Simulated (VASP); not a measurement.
# HgTe (P1) in VASP: notebook

Runs on HgTe. Level: PBEsol. Tasks: single point.

Everything below comes from runs of VASP 6.6.1. Logs are shortened: lines on timing, memory, paths and dates and some standing lists are left out, and cuts for length are marked.

### 1 The cell of the first run

The typed cell holds 6 atoms: a = 4.642 Å, b = 4.598 Å, c = 10.348 Å, α = 90.32°, β = 90.02°, γ = 120.17°.

### 2 Single point, PBEsol

Input file INCAR:

```
ALGO = Normal
EDIFF = 1E-6
ENCUT = 520
GGA = PS
ISIF = 2
ISMEAR = 0
LASPH = True
LCHARG = True
LELF = True
LREAL = False
LVHAR = True
LWAVE = False
NBANDS = 36
NELM = 60
PREC = Accurate
SIGMA = 0.02
```

Input file KPOINTS:

```
k-points
0
Gamma
  4 4 2
```

Input file POSCAR:

```
HgTe
1.0
    4.6424429264      0.0059962511     -0.0007900577
   -2.3160285574      3.9718876761     -0.0128835687
   -0.0017688822     -0.0343290411     10.3483959056
Hg Te
3 3
Direct
    0.2920638526      0.2804832855     -0.0052256170
   -0.0067127915      0.6882725867      0.6532619996
    0.7269363640     -0.0221242107      0.3383654017
    0.4869528383      0.4755015998      0.4779970441
   -0.0017552248      0.5183156589      0.1756623985
    0.4991542618     -0.0173562254      0.8372897504
```

Potentials or basis: VASP PAW PBE potentials, release 64 (Hg, Te).

The run is started by

```console
cat potpaw_PBE.64/Hg/POTCAR potpaw_PBE.64/Te/POTCAR > POTCAR
mpirun -np 1 vasp_std > vasp.out
```

OUTCAR:

```text
EDIFF = 1E-6
   ENCUT = 520
   GGA = PS
   ISIF = 2
   ISMEAR = 0
   LASPH = True
   LREAL = False
   NELM = 60
   PREC = Accurate

 ion  position               nearest neighbor table
   1  0.292  0.280  0.995-   6 2.60   5 2.84   6 3.31   5 3.44   5 3.59   6 3.60
   2  0.993  0.688  0.653-   4 2.73   6 2.78   4 3.43   6 3.46   4 3.66   6 3.72
   3  0.727  0.978  0.338-   4 2.47   5 2.74   4 3.33   5 3.39   5 3.39   4 3.41
   4  0.487  0.476  0.478-   3 2.47   2 2.73   3 3.33   3 3.41   2 3.43   2 3.66
   5  0.998  0.518  0.176-   3 2.74   1 2.84   3 3.39   3 3.39   1 3.44   1 3.59
   6  0.499  0.983  0.837-   1 2.60   2 2.78   1 3.31   2 3.46   1 3.60   2 3.72

  LATTYP: Found a triclinic cell.
 ALAT       =     8.0272337998
 B/A-ratio  =     0.5783370688
 C/A-ratio  =     1.2891680067
 COS(alpha) =     0.0003453970
 COS(beta)  =     0.0035965785
 COS(gamma) =     0.8687923703

  Lattice vectors:

 A1 = (   6.9688572954,   3.9838801783,  -0.0144636841)
 A2 = (   4.6424429264,   0.0059962511,  -0.0007900577)
 A3 = (   0.0017688822,   0.0343290411, -10.3483959056)

Analysis of symmetry for initial positions (statically):
=====================================================================
 Subroutine PRICEL returns:
 Original cell was already a primitive cell.

 Routine SETGRP: Setting up the symmetry group for a
 triclinic supercell.

 Subroutine GETGRP returns: Found  1 space group operations
 (whereof  1 operations were pure point group operations)
 out of a pool of  2 trial point group operations.

The static configuration has the point symmetry C_1 .

Analysis of symmetry for dynamics (positions and initial velocities):
=====================================================================
 Subroutine PRICEL returns:
 Original cell was already a primitive cell.

 Routine SETGRP: Setting up the symmetry group for a
 triclinic supercell.

 Subroutine GETGRP returns: Found  1 space group operations
 (whereof  1 operations were pure point group operations)
 out of a pool of  2 trial point group operations.

The dynamic configuration has the point symmetry C_1 .

 Subroutine INISYM returns: Found  1 space group operations
 (whereof  1 operations are pure point group operations),
 and found     1 'primitive' translations

----------------------------------------------------------------------------------------

                                     Primitive cell

  volume of cell :     190.9584

  direct lattice vectors                    reciprocal lattice vectors
     4.642442926  0.005996251 -0.000790058     0.215241799  0.125510093  0.000453150
    -2.316028557  3.971887676 -0.012883569    -0.000324806  0.251582767  0.000834527
    -0.001768882 -0.034329041 10.348395906     0.000016028  0.000322798  0.096634408

  length of vectors
     4.642446866  4.597830573 10.348452997     0.249162639  0.251584361  0.096634948

  position of ions in fractional coordinates (direct lattice)
     0.292063853  0.280483285  0.994774383
     0.993287208  0.688272587  0.653262000
     0.726936364  0.977875789  0.338365402
     0.486952838  0.475501600  0.477997044
     0.998244775  0.518315659  0.175662399
     0.499154262  0.982643775  0.837289750

  ion indices of the primitive-cell ions
   primitive index   ion index
                 1           1
                 2           2
                 3           3
                 4           4
                 5           5
                 6           6

----------------------------------------------------------------------------------------

 KPOINTS: k-points

Automatic generation of k-mesh.
 Grid dimensions read from file:
 generate k-points for:    4    4    2

 Generating k-lattice:

  Cartesian coordinates                     Fractional coordinates (reciprocal lattice)
     0.053810450  0.031377523  0.000113288     0.250000000 -0.000000000  0.000000000
    -0.000081202  0.062895692  0.000208632     0.000000000  0.250000000  0.000000000
     0.000008014  0.000161399  0.048317204     0.000000000  0.000000000  0.500000000

  Length of vectors
     0.062290660  0.062896090  0.048317474

  Shift w.r.t. Gamma in fractional coordinates (k-lattice)
     0.000000000  0.000000000  0.000000000

 Subroutine IBZKPT returns following result:
 ===========================================

 Found     20 irreducible k-points:

 Following reciprocal coordinates:
            Coordinates               Weight
  0.000000  0.000000  0.000000      1.000000
  0.250000 -0.000000  0.000000      2.000000
  0.500000 -0.000000  0.000000      1.000000
  0.000000  0.250000  0.000000      2.000000
  0.250000  0.250000  0.000000      2.000000
  0.500000  0.250000  0.000000      2.000000
[... 12 lines left out ...]
  0.250000  0.500000  0.500000      2.000000
  0.500000  0.500000  0.500000      1.000000
   k-points           NKPTS =     20   k-points in BZ     NKDIM =     20   number of bands    NBANDS=     36
   number of dos      NEDOS =    301   number of ions     NIONS =      6
   total plane-waves  NPLWV = 103680
   dimension x,y,z NGX =    36 NGY =   36 NGZ =   80
   dimension x,y,z NGXF=    72 NGYF=   72 NGZF=  160
   ions per type =               3   3
   NGX,Y,Z   is equivalent  to a cutoff of  12.89, 13.02, 12.85 a.u.
   NGXF,Y,Z  is equivalent  to a cutoff of  25.78, 26.03, 25.70 a.u.
 SYSTEM =  unknown system
   PREC   = accura    normal or accurate (medium, high low for compatibility)
   ISTART =      0    job   : 0-new  1-cont  2-samecut
   ICHARG =      2    charge: 1-file 2-atom 10-const
   ISPIN  =      1    spin polarized calculation?
   LNONCOLLINEAR =      F non collinear calculations
   LSORBIT =      F    spin-orbit coupling
   LASPH  =      T    aspherical Exc in radial PAW
   ENCUT  =  520.0 eV  38.22 Ry    6.18 a.u.   8.63  8.55 19.24*2*pi/ulx,y,z
   NELM   =     60;   NELMIN=  2; NELMDL= -5     # of ELM steps
   EDIFF  = 0.1E-05   stopping-criterion for ELM
   LREAL  =      F    real-space projection
   EDIFFG = 0.1E-04   stopping-criterion for IOM
   NSW    =      0    number of steps for IOM
   IBRION =     -1    ionic relax: 0-MD 1-quasi-New 2-CG
   NFREE  =      0    steps in history (QN), initial steepest desc. (CG)
   ISIF   =      2    stress and relaxation
   ISYM   =      2    0-nonsym 1-usesym 2-fastsym
   POTIM  = 0.5000    time-step for ionic-motion
   TEBEG  =    0.0;   TEEND  =   0.0 temperature during run
   PSTRESS=    0.0 pullay stress
   NELECT =      54.0000    total number of electrons
   NUPDOWN=      -1.0000    fix difference up-down
   EMIN   =  10.00;   EMAX   =-10.00  energy-range for DOS
   EFERMI =   0.00;   METHOD = LEGACY
   ISMEAR =     0;   SIGMA  =   0.02  broadening in eV -4-tet -1-fermi 0-gaus
   EFERMI_NEDOS =   21; number of points for ismear=-14 and -15
   IALGO  =     38    algorithm
   IMIX   =      4    mixing-type and parameters
     AMIX     =   0.40;   BMIX     =  1.00
     AMIX_MAG =   1.60;   BMIX_MAG =  1.00
  volume/ion in A,a.u.               =      31.83       214.78
  Fermi-wavevector in a.u.,A,eV,Ry     =   1.074550  2.030605 15.710064  1.154657
  Thomas-Fermi vector in A             =   2.210381
   LORBIT       =      0    0 simple, 1 ext, 2 COOP (PROOUT), +10 PAW based schemes
   GGA     = PS    functional components
   LHFCALC =     F    Hartree Fock is set to
   AEXX    =    0.0000 exact exchange contribution
   IVDW    =     0    specifies the selected vdW correction
   LEPSILON=     F    determine dielectric tensor
   LRPA    =     F    only Hartree local field effects (RPA)
 non-spin polarized calculation
 Gauss-broadening in eV      SIGMA  =   0.02
  energy-cutoff  :      520.00
  volume of cell :      190.96
 maximum number of plane-waves:      5178
 NGX is ok and might be reduce to    36
   NGX = 17   NGY = 17   NGZ = 39

 number of electron      53.9999998 magnetization

 Free energy of the ion-electron system (eV)
  ---------------------------------------------------
  ext. energy  EPLUGINS =         0.00000000
  ---------------------------------------------------
  free energy    TOTEN  =       -12.32097141 eV

  energy without entropy =      -12.32097141  energy(sigma->0) =      -12.32097141

 E-fermi :   3.4261     XC(G=0):  -9.3919

 val. band max:        3.3214584695   @ k =  -0.0000   0.0000   0.5000
 cond. band min:       3.6392616102   @ k =   0.5000  -0.0000   0.0000
 fundamental gap:      0.3178031407
 Fermi energy:         3.4260780323

 k-point     1 :       0.0000    0.0000    0.0000
  band No.  band energies     occupation
      1      -8.9377      2.00000
      2      -8.0644      2.00000
      3      -7.5373      2.00000
      4      -4.3694      2.00000
      5      -4.0811      2.00000
      6      -4.0129      2.00000
[... 28 lines left out ...]
     35       7.8487      0.00000
     36       8.3537      0.00000

 k-point     2 :       0.2500   -0.0000    0.0000
  band No.  band energies     occupation
      1      -8.6940      2.00000
      2      -7.9707      2.00000
      3      -7.4690      2.00000
      4      -4.3318      2.00000
      5      -4.0726      2.00000
      6      -4.0204      2.00000
[... 28 lines left out ...]
     35       8.2584      0.00000
     36       8.8880      0.00000

 k-point     3 :       0.5000   -0.0000    0.0000
  band No.  band energies     occupation
      1      -8.4122      2.00000
      2      -7.8690      2.00000
      3      -7.4104      2.00000
      4      -4.2706      2.00000
      5      -4.0829      2.00000
      6      -3.9665      2.00000
[... 28 lines left out ...]
     35       9.0091      0.00000
     36       9.4406      0.00000
[... 586 lines left out ...]
 k-point    19 :       0.2500    0.5000    0.5000
  band No.  band energies     occupation
      1      -8.3593      2.00000
      2      -7.8365      2.00000
      3      -7.4657      2.00000
      4      -4.3729      2.00000
      5      -3.9660      2.00000
      6      -3.8425      2.00000
[... 28 lines left out ...]
     35       8.7907      0.00000
     36       9.1840      0.00000

 k-point    20 :       0.5000    0.5000    0.5000
  band No.  band energies     occupation
      1      -8.4023      2.00000
      2      -7.7983      2.00000
      3      -7.4636      2.00000
      4      -4.3995      2.00000
      5      -4.1059      2.00000
      6      -3.8510      2.00000
[... 28 lines left out ...]
     35       9.3413      0.00000
     36      10.1146      0.00000

------------------------ aborting loop because EDIFF is reached ----------------------------------------

  FORCE on cell =-STRESS in cart. coord.  units (eV):
  Direction    XX          YY          ZZ          XY          YZ          ZX
  --------------------------------------------------------------------------------------
  -------------------------------------------------------------------------------------
  Total       -0.7275034      2.7643110      0.3788598     -0.6020830     -2.7171800     -0.8376081
  in kB       -6.1038927     23.1930989      3.1787066     -5.0515917    -22.7976606     -7.0276922
  external PRESSURE =       6.7559710 kB  Pullay stress =       0.0000000 kB

 VOLUME and BASIS-vectors are now :
 -----------------------------------------------------------------------------
  energy-cutoff  :      520.00
  volume of cell :      190.96
      direct lattice vectors                 reciprocal lattice vectors
     4.642442926  0.005996251 -0.000790058     0.215241799  0.125510093  0.000453150
    -2.316028557  3.971887676 -0.012883569    -0.000324806  0.251582767  0.000834527
    -0.001768882 -0.034329041 10.348395906     0.000016028  0.000322798  0.096634408

 POSITION                                       TOTAL-FORCE (eV/Angst)
 -----------------------------------------------------------------------------------
      0.70452      1.08165     10.29047        -0.879129      0.672236      0.887809
      3.01606      2.71727      6.75056         0.201828     -0.019168      0.333373
      1.10937      3.87676      3.48837        -0.232741      2.018101     -1.637564
      1.15853      1.87515      4.93999         0.039686     -1.719504      1.743466
      3.43355      2.05865      1.81036         0.483106     -0.513529     -0.455612
      0.03998      3.87720      8.65155         0.387251     -0.438136     -0.871472
 -----------------------------------------------------------------------------------
    total drift:                                0.000013      0.000131      0.000203

  FREE ENERGIE OF THE ION-ELECTRON SYSTEM (eV)
  ---------------------------------------------------
  free  energy   TOTEN  =       -12.3209714063 eV

  energy  without entropy=      -12.3209714063  energy(sigma->0) =      -12.32097141
```

Run time: 4.6 min. Hardware: 1 thread of AMD EPYC, shared host; peak memory 0.33 GiB.

What came out:

| Item | Value |
| --- | --- |
| Free energy | -12.3210 eV |
| Pressure | 0.7 GPa |
| Largest force | 2.609 eV/Å |
| Band gap on the k mesh | 0.32 eV, indirect (least direct gap 0.94 eV) |

Forces on the atoms (eV/Å):
```
Hg  -0.879  0.672  0.888
Hg   0.202 -0.019  0.333
Hg  -0.233  2.018 -1.638
Te   0.040 -1.720  1.743
Te   0.483 -0.514 -0.456
Te   0.387 -0.438 -0.871
```

Stress tensor (GPa, compression positive):
```
-0.61 -0.51 -0.70
-0.51  2.32 -2.28
-0.70 -2.28  0.32
```

Caveat: the PAW data sets were made with another functional, which shifts forces and pressure a little; spin-orbit coupling is left out, which moves the levels of the heavy elements.

### 3 Single point, PBEsol

Input file INCAR:

```
SYSTEM = HgTe
PREC = Accurate ; ENCUT = 520
EDIFF = 1E-7 ; ISMEAR = 0
SIGMA = 0.02 ; LREAL = .False.
LASPH = .True. ; NELM = 100
ALGO = Normal ; ISIF = 2
LWAVE = .False. ; LCHARG = .False.
GGA = PS ; NBANDS = 36
```

Input file KPOINTS:

```
regular mesh
0
Gamma
  6 6 2
  0 0 0
```

POSCAR is that of step 2.

Potentials or basis: VASP PAW PBE potentials, release 64 (Hg, Te).

The run is started by

```console
cat potpaw_PBE.64/Hg/POTCAR potpaw_PBE.64/Te/POTCAR > POTCAR
mpirun -np 1 vasp_std > vasp.out
```

Run time: 10 min. Hardware: 1 thread of AMD EPYC, shared host; peak memory 0.4 GiB.

The run converged. Its results:

- Free energy: -12.3519 eV
- Pressure: 0.6 GPa
- Largest force: 2.610 eV/Å
- Band gap on the k mesh: 0.32 eV, indirect (least direct gap 0.94 eV)

Forces on the atoms (eV/Å):
```
Hg  -0.875  0.676  0.888
Hg   0.202 -0.017  0.333
Hg  -0.238  2.015 -1.642
Te   0.037 -1.724  1.750
Te   0.477 -0.506 -0.457
Te   0.396 -0.444 -0.873
```

Stress tensor (GPa, compression positive):
```
-0.77 -0.51 -0.71
-0.51  2.17 -2.26
-0.71 -2.26  0.44
```

Levels at points of the mesh, in eV from the valence-band top:
| k point | band 25 | band 26 | band 27 | band 28 | band 29 | band 30 |
| --- | --- | --- | --- | --- | --- | --- |
| (0.00, 0.00, 0.00) | -0.31 | -0.17 | -0.10 | 0.84 | 2.01 | 2.37 |
| (0.50, 0.00, 0.00) | -1.22 | -0.98 | -0.81 | 0.32 | 1.55 | 1.81 |
| (0.00, 0.50, 0.00) | -1.43 | -1.09 | -0.70 | 0.71 | 1.50 | 1.72 |
| (0.50, 0.50, 0.00) | -1.32 | -1.08 | -0.80 | 0.59 | 1.52 | 1.88 |
| (0.00, 0.00, 0.50) | -0.34 | -0.19 | 0.00 | 1.53 | 1.58 | 2.10 |
| (0.50, 0.00, 0.50) | -1.85 | -1.07 | -0.61 | 1.20 | 1.33 | 2.28 |
| (0.00, 0.50, 0.50) | -1.96 | -0.90 | -0.80 | 0.86 | 1.65 | 2.19 |
| (0.50, 0.50, 0.50) | -1.88 | -1.00 | -0.67 | 1.07 | 1.59 | 2.03 |

Caveat: the PAW data sets were made with another functional, which shifts forces and pressure a little; spin-orbit coupling is left out, which moves the levels of the heavy elements. A k mesh can miss the band edges.
